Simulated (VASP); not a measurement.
# Fe2O5 (cubic X2O5 type) (Pn-3m) in VASP: notebook

The runs below take Fe2O5 (cubic X2O5 type) through single point, with PBE.

Everything below comes from runs of VASP 6.6.1. Logs are shortened: lines on timing, memory, paths and dates and some standing lists are left out, and cuts for length are marked.

## 1. The cell of the first run

The structure is cubic, space group Pn-3m (No. 224). The conventional cell has a = 4.941 Å, b = 4.941 Å, c = 4.941 Å, α = 90.00°, β = 90.00°, γ = 90.00°. Within 2.8 Å of Fe (site symmetry -3m) lie 12 O at 2.14 to 2.47 Å. O (site symmetry -3m) has 6 O at 2.14 Å and 6 Fe at 2.47 Å within 2.8 Å. O (site symmetry -42m) has 4 Fe at 2.14 Å and 8 O at 2.14 to 2.47 Å within 2.8 Å.

## 2. Single point, PBE

The input, INCAR:

```
PREC = Accurate
ENCUT = 520
EDIFF = 1E-6
ISMEAR = -1
SIGMA = 0.06122561905347299
LREAL = F
LASPH = T
NELM = 100
ALGO = Normal
ISIF = 2
LWAVE = F
LCHARG = T
GGA = PE
LELF = T
LVHAR = T
NBANDS = 59
```

The input, KPOINTS:

```
regular mesh
0
Gamma
  11 11 11
```

The input, POSCAR:

```
Fe2O5
1.0
    4.9412545354      0.0000000000      0.0000000000
    0.0000000000      4.9412545354      0.0000000000
    0.0000000000      0.0000000000      4.9412545354
Fe O
4 10
Direct
    0.0000000000      0.0000000000      0.0000000000
    0.5000000000      0.5000000000      0.0000000000
    0.5000000000      0.0000000000      0.5000000000
    0.0000000000      0.5000000000      0.5000000000
    0.5000000000      0.0000000000      0.0000000000
    0.0000000000      0.5000000000      0.0000000000
    0.0000000000      0.0000000000      0.5000000000
    0.5000000000      0.5000000000      0.5000000000
    0.7500000000      0.7500000000      0.2500000000
    0.7500000000      0.2500000000      0.7500000000
    0.2500000000      0.7500000000      0.7500000000
    0.7500000000      0.2500000000      0.2500000000
    0.2500000000      0.7500000000      0.2500000000
    0.2500000000      0.2500000000      0.7500000000
```

Potentials or basis: VASP PAW PBE potentials, release 64 (Fe, O).

On the command line:

```console
$ cat potpaw_PBE.64/Fe/POTCAR potpaw_PBE.64/O/POTCAR > POTCAR
$ mpirun -np 1 vasp_std > vasp.out
```

OUTCAR:

```text
PREC = Accurate
   ENCUT = 520
   EDIFF = 1E-6
   ISMEAR = -1
   LREAL = F
   LASPH = T
   NELM = 100
   ISIF = 2
   GGA = PE

 ion  position               nearest neighbor table
   1  0.000  0.000  0.000-   9 2.14  10 2.14  11 2.14  12 2.14  13 2.14  14 2.14   5 2.47   6 2.47
                             7 2.47   7 2.47   6 2.47   5 2.47
   2  0.500  0.500  0.000-   9 2.14  10 2.14  11 2.14  12 2.14  13 2.14  14 2.14   5 2.47   6 2.47
                             8 2.47   8 2.47   5 2.47   6 2.47
   3  0.500  0.000  0.500-   9 2.14  10 2.14  11 2.14  12 2.14  13 2.14  14 2.14   5 2.47   7 2.47
                             8 2.47   5 2.47   8 2.47   7 2.47
   4  0.000  0.500  0.500-   9 2.14  10 2.14  11 2.14  12 2.14  13 2.14  14 2.14   6 2.47   7 2.47
                             8 2.47   6 2.47   7 2.47   8 2.47
   5  0.500  0.000  0.000-   1 2.47   2 2.47   3 2.47   3 2.47   2 2.47   1 2.47
   6  0.000  0.500  0.000-   1 2.47   2 2.47   4 2.47   4 2.47   1 2.47   2 2.47
   7  0.000  0.000  0.500-   1 2.47   3 2.47   4 2.47   1 2.47   4 2.47   3 2.47
   8  0.500  0.500  0.500-   2 2.47   3 2.47   4 2.47   2 2.47   3 2.47   4 2.47
   9  0.750  0.750  0.250-   1 2.14   2 2.14   3 2.14   4 2.14
  10  0.750  0.250  0.750-   1 2.14   2 2.14   3 2.14   4 2.14
  11  0.250  0.750  0.750-   1 2.14   2 2.14   3 2.14   4 2.14
  12  0.750  0.250  0.250-   1 2.14   2 2.14   3 2.14   4 2.14
  13  0.250  0.750  0.250-   1 2.14   2 2.14   3 2.14   4 2.14
  14  0.250  0.250  0.750-   1 2.14   2 2.14   3 2.14   4 2.14

  LATTYP: Found a simple cubic cell.
 ALAT       =     4.9412545354

  Lattice vectors:

 A1 = (   4.9412545354,   0.0000000000,   0.0000000000)
 A2 = (   0.0000000000,   4.9412545354,   0.0000000000)
 A3 = (   0.0000000000,   0.0000000000,   4.9412545354)

Analysis of symmetry for initial positions (statically):
=====================================================================
 Subroutine PRICEL returns:
 Original cell was already a primitive cell.

 Routine SETGRP: Setting up the symmetry group for a
 simple cubic supercell.

 Subroutine GETGRP returns: Found 48 space group operations
 (whereof 12 operations were pure point group operations)
 out of a pool of 48 trial point group operations.

The static configuration has the point symmetry D_3d.
 The point group associated with its full space group is O_h .

Analysis of symmetry for dynamics (positions and initial velocities):
=====================================================================
 Subroutine PRICEL returns:
 Original cell was already a primitive cell.

 Routine SETGRP: Setting up the symmetry group for a
 simple cubic supercell.

 Subroutine GETGRP returns: Found 48 space group operations
 (whereof 12 operations were pure point group operations)
 out of a pool of 48 trial point group operations.

The dynamic configuration has the point symmetry D_3d.
 The point group associated with its full space group is O_h .

 Subroutine INISYM returns: Found 48 space group operations
 (whereof 12 operations are pure point group operations),
 and found     1 'primitive' translations

----------------------------------------------------------------------------------------

                                     Primitive cell

  volume of cell :     120.6457

  direct lattice vectors                    reciprocal lattice vectors
     4.941254535  0.000000000  0.000000000     0.202377755  0.000000000  0.000000000
     0.000000000  4.941254535  0.000000000     0.000000000  0.202377755  0.000000000
     0.000000000  0.000000000  4.941254535     0.000000000  0.000000000  0.202377755

  length of vectors
     4.941254535  4.941254535  4.941254535     0.202377755  0.202377755  0.202377755

  position of ions in fractional coordinates (direct lattice)
     0.000000000  0.000000000  0.000000000
     0.500000000  0.500000000  0.000000000
     0.500000000  0.000000000  0.500000000
     0.000000000  0.500000000  0.500000000
     0.500000000  0.000000000  0.000000000
     0.000000000  0.500000000  0.000000000
     0.000000000  0.000000000  0.500000000
     0.500000000  0.500000000  0.500000000
     0.750000000  0.750000000  0.250000000
     0.750000000  0.250000000  0.750000000
     0.250000000  0.750000000  0.750000000
     0.750000000  0.250000000  0.250000000
     0.250000000  0.750000000  0.250000000
[... 32 lines left out ...]
     0.000000000  0.000000000  0.018397978     0.000000000  0.000000000  0.090909091

  Length of vectors
     0.018397978  0.018397978  0.018397978

  Shift w.r.t. Gamma in fractional coordinates (k-lattice)
     0.000000000  0.000000000  0.000000000

 Subroutine IBZKPT returns following result:
 ===========================================

 Found     56 irreducible k-points:

 Following reciprocal coordinates:
            Coordinates               Weight
  0.000000  0.000000  0.000000      1.000000
  0.090909  0.000000  0.000000      6.000000
  0.181818  0.000000  0.000000      6.000000
  0.272727  0.000000  0.000000      6.000000
  0.363636  0.000000  0.000000      6.000000
  0.454545  0.000000  0.000000      6.000000
[... 16 lines left out ...]
  0.181818  0.090909  0.090909     24.000000
  0.272727  0.090909  0.090909     24.000000
 [... further k-points ...]
   k-points           NKPTS =     56   k-points in BZ     NKDIM =     56   number of bands    NBANDS=     59
   number of dos      NEDOS =    301   number of ions     NIONS =     14
   total plane-waves  NPLWV =  64000
   dimension x,y,z NGX =    40 NGY =   40 NGZ =   40
   dimension x,y,z NGXF=    80 NGYF=   80 NGZF=   80
   ions per type =               4  10
   NGX,Y,Z   is equivalent  to a cutoff of  13.46, 13.46, 13.46 a.u.
   NGXF,Y,Z  is equivalent  to a cutoff of  26.92, 26.92, 26.92 a.u.
 SYSTEM =  unknown system
   PREC   = accura    normal or accurate (medium, high low for compatibility)
   ISTART =      0    job   : 0-new  1-cont  2-samecut
   ICHARG =      2    charge: 1-file 2-atom 10-const
   ISPIN  =      1    spin polarized calculation?
   LNONCOLLINEAR =      F non collinear calculations
   LSORBIT =      F    spin-orbit coupling
   LASPH  =      T    aspherical Exc in radial PAW
   ENCUT  =  520.0 eV  38.22 Ry    6.18 a.u.   9.19  9.19  9.19*2*pi/ulx,y,z
   NELM   =    100;   NELMIN=  2; NELMDL= -5     # of ELM steps
   EDIFF  = 0.1E-05   stopping-criterion for ELM
   LREAL  =      F    real-space projection
   EDIFFG = 0.1E-04   stopping-criterion for IOM
   NSW    =      0    number of steps for IOM
   IBRION =     -1    ionic relax: 0-MD 1-quasi-New 2-CG
   NFREE  =      0    steps in history (QN), initial steepest desc. (CG)
   ISIF   =      2    stress and relaxation
   ISYM   =      2    0-nonsym 1-usesym 2-fastsym
   POTIM  = 0.5000    time-step for ionic-motion
   TEBEG  =    0.0;   TEEND  =   0.0 temperature during run
   PSTRESS=    0.0 pullay stress
   NELECT =      92.0000    total number of electrons
   NUPDOWN=      -1.0000    fix difference up-down
   EMIN   =  10.00;   EMAX   =-10.00  energy-range for DOS
   EFERMI =   0.00;   METHOD = LEGACY
   ISMEAR =    -1;   SIGMA  =   0.06  broadening in eV -4-tet -1-fermi 0-gaus
   EFERMI_NEDOS =   21; number of points for ismear=-14 and -15
   IALGO  =     38    algorithm
   IMIX   =      4    mixing-type and parameters
     AMIX     =   0.40;   BMIX     =  1.00
     AMIX_MAG =   1.60;   BMIX_MAG =  1.00
  volume/ion in A,a.u.               =       8.62        58.15
  Fermi-wavevector in a.u.,A,eV,Ry     =   1.495662  2.826392 30.436311  2.237006
  Thomas-Fermi vector in A             =   2.607778
   LORBIT       =      0    0 simple, 1 ext, 2 COOP (PROOUT), +10 PAW based schemes
   GGA     = PE    functional components
   LHFCALC =     F    Hartree Fock is set to
   AEXX    =    0.0000 exact exchange contribution
   IVDW    =     0    specifies the selected vdW correction
   LEPSILON=     F    determine dielectric tensor
   LRPA    =     F    only Hartree local field effects (RPA)
 non-spin polarized calculation
  energy-cutoff  :      520.00
  volume of cell :      120.65
 maximum number of plane-waves:      3269
 NGX is ok and might be reduce to    40
   NGX = 19   NGY = 19   NGZ = 19

 number of electron      91.9999992 magnetization

 Free energy of the ion-electron system (eV)
  ---------------------------------------------------
  ext. energy  EPLUGINS =         0.00000000
  ---------------------------------------------------
  free energy    TOTEN  =       -73.42388395 eV

  energy without entropy =      -73.15861969  energy(sigma->0) =      -73.29125182

 E-fermi :   4.4394     XC(G=0): -12.4566

 val. band max:        4.4383597646   @ k =   0.1818   0.1818   0.0909
 cond. band min:       4.4433241080   @ k =   0.3636   0.2727   0.0000
 fundamental gap:      0.0049643434
 Fermi energy:         4.4393918313

 k-point     1 :       0.0000    0.0000    0.0000
  band No.  band energies     occupation
      1     -16.7155      2.00000
      2     -14.3327      2.00000
      3     -14.3327      2.00000
      4     -13.5244      2.00000
      5     -13.5244      2.00000
      6     -13.5244      2.00000
[... 1453 lines left out ...]
     57       5.8332      0.00000
     58       5.8973      0.00000

 [... further k-points ...]

 [bands above 58 left out]

------------------------ aborting loop because EDIFF is reached ----------------------------------------

  FORCE on cell =-STRESS in cart. coord.  units (eV):
  Direction    XX          YY          ZZ          XY          YZ          ZX
  --------------------------------------------------------------------------------------
  -------------------------------------------------------------------------------------
  Total       -5.6104739     -5.6104739     -5.6104739     -0.0000000     -0.0000000      0.0000000
  in kB      -74.5072355    -74.5072355    -74.5072355     -0.0000000     -0.0000000      0.0000000
  external PRESSURE =     -74.5072355 kB  Pullay stress =       0.0000000 kB

 VOLUME and BASIS-vectors are now :
 -----------------------------------------------------------------------------
  energy-cutoff  :      520.00
  volume of cell :      120.65
      direct lattice vectors                 reciprocal lattice vectors
     4.941254535  0.000000000  0.000000000     0.202377755  0.000000000  0.000000000
     0.000000000  4.941254535  0.000000000     0.000000000  0.202377755  0.000000000
     0.000000000  0.000000000  4.941254535     0.000000000  0.000000000  0.202377755

 POSITION                                       TOTAL-FORCE (eV/Angst)
 -----------------------------------------------------------------------------------
      0.00000      0.00000      0.00000        -0.000000      0.000000     -0.000000
      2.47063      2.47063      0.00000        -0.000000      0.000000     -0.000000
      2.47063      0.00000      2.47063        -0.000000      0.000000     -0.000000
      0.00000      2.47063      2.47063        -0.000000      0.000000     -0.000000
      2.47063      0.00000      0.00000        -0.000000      0.000000     -0.000000
      0.00000      2.47063      0.00000        -0.000000      0.000000     -0.000000
      0.00000      0.00000      2.47063        -0.000000      0.000000     -0.000000
      2.47063      2.47063      2.47063        -0.000000      0.000000     -0.000000
      3.70594      3.70594      1.23531         0.000000     -0.000000      0.000000
      3.70594      1.23531      3.70594        -0.000000     -0.000000      0.000000
      1.23531      3.70594      3.70594         0.000000     -0.000000     -0.000000
      3.70594      1.23531      1.23531         0.000000      0.000000      0.000000
      1.23531      3.70594      1.23531         0.000000      0.000000      0.000000
      1.23531      1.23531      3.70594         0.000000      0.000000     -0.000000
 -----------------------------------------------------------------------------------
    total drift:                               -0.000000      0.000000      0.000000

  FREE ENERGIE OF THE ION-ELECTRON SYSTEM (eV)
  ---------------------------------------------------
  free  energy   TOTEN  =       -73.4238839510 eV

  energy  without entropy=      -73.1586196933  energy(sigma->0) =      -73.29125182
```

It took 16 min on 1 thread of Oxide Virtual Turin-like, shared host; peak memory 0.38 GiB.

Results:

| Item | Value |
| --- | --- |
| Free energy | -73.4239 eV |
| Pressure | -7.5 GPa |
| Band gap on the k mesh | zero (band 46 reaches 4.77 eV, above the bottom of band 47 at 4.10 eV) |

Levels at points of the mesh, in eV from the Fermi level:
```
           k point  band 43  band 44  band 45  band 46  band 47  band 48  band 49  band 50  band 51  band 52
(0.00, 0.00, 0.00)    -0.56    -0.25    -0.25    -0.15    -0.15    -0.15     0.14     0.14     0.14     0.39
```

Caveat: the run has no spin polarisation; semilocal functionals often make such compounds metallic where correlation or magnetic order opens a gap, which also shifts bond lengths.

## 3. Single point, PBE

This run uses another cell than the first one, of 8.78 Å³/atom, 1.019 times its volume.

The input, INCAR:

```
SYSTEM = Fe2O5
ALGO = Normal
EDIFF = 1E-6
ENCUT = 520
GGA = PE
ISIF = 2
ISMEAR = -1
LASPH = .True.
LCHARG = .False.
LREAL = .False.
LWAVE = .False.
NBANDS = 59
NELM = 60
PREC = Accurate
SIGMA = 0.06122561905347299
```

The input, KPOINTS:

```
k-points
0
Gamma
  11 11 11
  0 0 0
```

Edit POSCAR of step 2 so:

```diff
@@ -2,5 +2,5 @@
 1.0
-    4.9412545354      0.0000000000      0.0000000000
-    0.0000000000      4.9412545354      0.0000000000
-    0.0000000000      0.0000000000      4.9412545354
+    4.9727283428      0.0000000000      0.0000000000
+    0.0000000000      4.9727283428      0.0000000000
+    0.0000000000      0.0000000000      4.9727283428
 Fe O
```

Potentials or basis: VASP PAW PBE potentials, release 64 (Fe, O).

On the command line:

```console
$ cat potpaw_PBE.64/Fe/POTCAR potpaw_PBE.64/O/POTCAR > POTCAR
$ mpirun -np 1 vasp_std > vasp.out
```

Wall time 15 min (1 thread of Oxide Virtual Turin-like, shared host); peak memory 0.38 GiB.

The run converged. Its results:

```yaml
Free_energy: -73.2971 eV
Pressure: -10.7 GPa
Band_gap_on_the_k_mesh: zero (band 46 reaches 4.54 eV, above the bottom of band 47 at 3.89 eV)
```

Levels at points of the mesh, in eV from the Fermi level:
| k point | band 43 | band 44 | band 45 | band 46 | band 47 | band 48 | band 49 | band 50 | band 51 | band 52 |
| --- | --- | --- | --- | --- | --- | --- | --- | --- | --- | --- |
| (0.00, 0.00, 0.00) | -0.55 | -0.26 | -0.26 | -0.14 | -0.14 | -0.14 | 0.13 | 0.13 | 0.13 | 0.39 |

Caveat: the run has no spin polarisation; semilocal functionals often make such compounds metallic where correlation or magnetic order opens a gap, which also shifts bond lengths. With open d or f shells a metallic result of PBE can be an artefact of self-interaction; +U or a hybrid may open a gap.

## 4. Single point, PBE

This run uses another cell than the first one, of 8.12 Å³/atom, 0.942 times its volume.

The input, INCAR:

```
PREC     = Accurate       # precision mode
ENCUT    = 520            # plane-wave cutoff, eV
EDIFF    = 1E-6           # SCF threshold, eV
ISMEAR   = -1             # smearing method
SIGMA    = 0.06122561905347299 # smearing width, eV
LREAL    = False          # projectors in reciprocal space
LASPH    = True           # aspherical terms in the spheres
NELM     = 100            # most SCF steps
ALGO     = Normal         # electronic algorithm
ISIF     = 2              # what is computed and relaxed
LWAVE    = False          # write WAVECAR
LCHARG   = False          # write CHGCAR
GGA      = PE             # functional
NBANDS   = 59             # bands
```

The input, KPOINTS:

```
regular mesh
0
Gamma
  11 11 11
```

Edit POSCAR of step 3 so:

```diff
@@ -2,5 +2,5 @@
 1.0
-    4.9727283428      0.0000000000      0.0000000000
-    0.0000000000      4.9727283428      0.0000000000
-    0.0000000000      0.0000000000      4.9727283428
+    4.8443421001      0.0000000000      0.0000000000
+    0.0000000000      4.8443421001      0.0000000000
+    0.0000000000      0.0000000000      4.8443421001
 Fe O
```

On the command line:

```console
$ cat potpaw_PBE.64/Fe/POTCAR potpaw_PBE.64/O/POTCAR > POTCAR
$ mpirun -np 1 vasp_std > vasp.out
```

Wall time 10 min (1 thread of Oxide Virtual Turin-like, shared host); peak memory 0.35 GiB.

The run converged. Its results:

```yaml
Free_energy: -73.4816 eV
Pressure: 4.7 GPa
Band_gap_on_the_k_mesh: zero (band 46 reaches 5.55 eV, above the bottom of band 47 at 4.81 eV)
```

Levels at points of the mesh, in eV from the Fermi level:
```
           k point  band 44  band 45  band 46  band 47  band 48  band 49  band 50  band 51
(0.00, 0.00, 0.00)    -0.23    -0.23    -0.17    -0.17    -0.17     0.14     0.14     0.14
```

Caveat: the run has no spin polarisation; semilocal functionals often make such compounds metallic where correlation or magnetic order opens a gap, which also shifts bond lengths. With open d or f shells a metallic result of PBE can be an artefact of self-interaction; +U or a hybrid may open a gap.

## 5. Single point, PBE

This run uses another cell than the first one, of 8.29 Å³/atom, 0.962 times its volume.

The input, INCAR:

```
ALGO = Normal ; EDIFF = 1E-7
ENCUT = 520 ; GGA = PE
ISIF = 2 ; ISMEAR = -1
LASPH = T ; LCHARG = T
LELF = T ; LREAL = F
LVHAR = T ; LWAVE = F
NBANDS = 59 ; NELM = 80
PREC = Accurate ; SIGMA = 0.06122561905347299
```

The input, KPOINTS:

```
k-points
0
Gamma
  11 11 11
```

Edit POSCAR of step 4 so:

```diff
@@ -2,5 +2,5 @@
 1.0
-    4.8443421001      0.0000000000      0.0000000000
-    0.0000000000      4.8443421001      0.0000000000
-    0.0000000000      0.0000000000      4.8443421001
+    4.8770751343      0.0000000000      0.0000000000
+    0.0000000000      4.8770751343      0.0000000000
+    0.0000000000      0.0000000000      4.8770751343
 Fe O
```

On the command line:

```console
$ cat potpaw_PBE.64/Fe/POTCAR potpaw_PBE.64/O/POTCAR > POTCAR
$ mpirun -np 1 vasp_std > vasp.out
```

It took 15 min on 1 thread of Oxide Virtual Turin-like, shared host; peak memory 0.36 GiB.

It converged, with:

```
Free energy            : -73.5223 eV
Pressure               : 0.2 GPa
Band gap on the k mesh : zero (band 46 reaches 5.28 eV, above the bottom of band 47 at 4.56 eV)
```

Levels at points of the mesh, in eV from the Fermi level:
| k point | band 45 | band 46 | band 47 | band 48 | band 49 | band 50 |
| --- | --- | --- | --- | --- | --- | --- |
| (0.00, 0.00, 0.00) | -0.24 | -0.16 | -0.16 | -0.16 | 0.14 | 0.14 |

Caveat: the run has no spin polarisation; semilocal functionals often make such compounds metallic where correlation or magnetic order opens a gap, which also shifts bond lengths.

## 6. The runs side by side

```csv
cell,gap on the mesh (eV),pressure (GPa)
"a = 4.941 Å, 14 atoms",none,-7.5
"a = 4.973 Å, 14 atoms",none,-10.7
"a = 4.844 Å, 14 atoms",none,4.7
"a = 4.877 Å, 14 atoms",none,0.2
```

Alike in all rows: task single point; level PBE; potentials or basis VASP PAW PBE potentials, release 64 (Fe, O); no spin polarisation; k mesh 11 × 11 × 11; cutoff (eV) 520; smearing fermi-dirac 0.0612256 eV.

Caveats: the run has no spin polarisation; semilocal functionals often make such compounds metallic where correlation or magnetic order opens a gap, which also shifts bond lengths.

Absolute energies hang on the potentials; compare differences alone.
